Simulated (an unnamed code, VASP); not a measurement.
**Pt in VASP and in the unnamed code**

The input POSCAR:

```
Pt
1.0
   -1.6317466000      1.6317466000      1.5366934000
    1.6317466000     -1.6317466000      1.5366934000
    1.6317466000      1.6317466000     -1.5366934000
Pt
1
Direct
    0.0000000000      0.0000000000      0.0000000000
```

INCAR.step1

```
SYSTEM = Pt
  ALGO = Normal
  EDIFF = 1E-4
  ENCUT = 520
  GGA = PE
  ISMEAR = 0
  LASPH = .True.
  LCHARG = .False.
  LREAL = .False.
  LWAVE = .True.
  NBANDS = 11
  NELM = 100
  PREC = Accurate
  SIGMA = 0.15
```

Contents of INCAR.step2:

```
SYSTEM = Pt
  ALGO = Normal
  EDIFF = 1E-6
  ENCUT = 520
  ISIF = 2
  ISMEAR = 0
  ISTART = 1
  LASPH = .True.
  LCHARG = .False.
  LMIXTAU = .True.
  LREAL = .False.
  LWAVE = .False.
  METAGGA = R2SCAN
  NBANDS = 11
  NELM = 100
  PREC = Accurate
  SIGMA = 0.15
```

KPOINTS

```
k-points
0
Gamma
  22 22 22
  0 0 0
```

Input for the unnamed code:

```yaml
crystal:
  lattice:
    - [-1.6317466, 1.6317466, 1.5366934]
    - [1.6317466, -1.6317466, 1.5366934]
    - [1.6317466, 1.6317466, -1.5366934]
  atoms:
    - { symbol: Pt, position: [0.0, 0.0, 0.0] }
basis:
  ecutwfc: 500
kpoints:
  mp_grid: { grid: [22, 22, 22] }
hamiltonian:
  xc: r2scan
scf:
  occupations: { method: gaussian, width: 0.15 }
output:
  forces: true
  stress: true
  eigenvalues: true
```

Change from the starting cell: strain +0.030 along x and y, -0.030 along z, atoms carried along.

Alike in both runs: task single point; functional r2SCAN; k mesh 22 × 22 × 22; occupations gaussian, width 0.15 eV; no spin polarisation.

```csv
,VASP,unnamed code
version,VASP 6.6.1,unnamed code
potentials or method,"VASP PAW PBE potentials, release 64 (Pt)","scalar-relativistic, plane waves, PAW"
plane-wave cutoff (eV),520,500
valence electrons in the cell,10,18
```

The unnamed code gave:

| Property | Result |
| --- | --- |
| gap on the k mesh at the Fermi level (eV) | none |
| pressure (GPa) | -12.6 |
| traceless stress, the component that is largest in VASP (GPa) | -3.44 |

Question: Estimate VASP's values.

Answer: gap on the k mesh at the Fermi level (eV): none; pressure (GPa): -12.2; traceless stress, the component that is largest in VASP (GPa): -3.47.

VASP's potentials were made for PBE, not for r2SCAN. A gap of «none» marks a metal or a gap that the smearing closes. VASP's potentials hold 10 valence electrons a cell and the unnamed code's 18, so a difference there can come from the potentials and not from the codes.

Spin-orbit coupling is off throughout.

Time and hardware:

- unnamed code: 46 s of wall time on 1 thread of an Intel Xeon at 2.5 GHz (Skylake/Cascade Lake), started by `dft run input.yaml --threads 1 --pin off --max-ram 2560MiB --backend cpu --events-out ev --progress --plain --runs-dir out`.

Each run was timed once on a shared host, so it is rough. A run may also have computed things that aren't shown. The unnamed code was a development build. These times show the scale of the cost.
